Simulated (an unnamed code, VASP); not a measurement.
One calculation of ZnSe, two programs

```
Zn Se
1.0
     3.33768    0.00000    0.00000
     0.00000    3.33768    0.00000
     0.00000    0.00000    3.33768
Zn Se
1 1
Direct
  0.50000 0.50000 0.50000
  0.00000 0.00000 0.00000
```

Alike in both runs: functional PBE; k mesh 5 × 5 × 5; collinear spin.

The unnamed code relaxed the structure, and its values are those at the end. VASP's run is a single point on that final structure, the one shown.

|  | VASP | unnamed code |
| --- | --- | --- |
| version | VASP 6.6.1 | unnamed code |
| potentials or method | VASP PAW PBE potentials, release 64 (Zn, Se), cutoff 500 eV | PAW plane waves |
| occupations | fermi-dirac, width 0.1 eV | fermi-dirac |
| valence electrons in the cell | 18 | 28 |

The unnamed code gave:

```
gap on the k mesh at the Fermi level (eV) : none
pressure (GPa)                            : 0.0
net moment per atom (μB)                  : 0.00
```

**Question.** Estimate VASP's values.

**Answer.** gap on the k mesh at the Fermi level (eV): none; pressure (GPa): 0.1; net moment per atom (μB): 0.00.

A gap of «none» marks a metal or a gap that the smearing closes. VASP's potentials hold 18 valence electrons a cell and the unnamed code's 28, so a difference there can come from the potentials and not from the codes. The unnamed code's warnings: seeded moment not kept.

The k mesh is coarse, so the values compare programs but aren't converged.

Time and hardware:

- unnamed code: 5.3 s of wall time on 1 thread of an Intel Xeon 6975P-C (Granite Rapids), started by `dft run input.yaml --threads 1 --pin off --max-ram 2560MiB --backend cpu --events-out ev --progress --plain --runs-dir out`.

Each time is that of a single run on a host shared with other jobs, which can slow it. The unnamed code's time covers its whole relaxation, of 6 steps. The unnamed code was a development build.
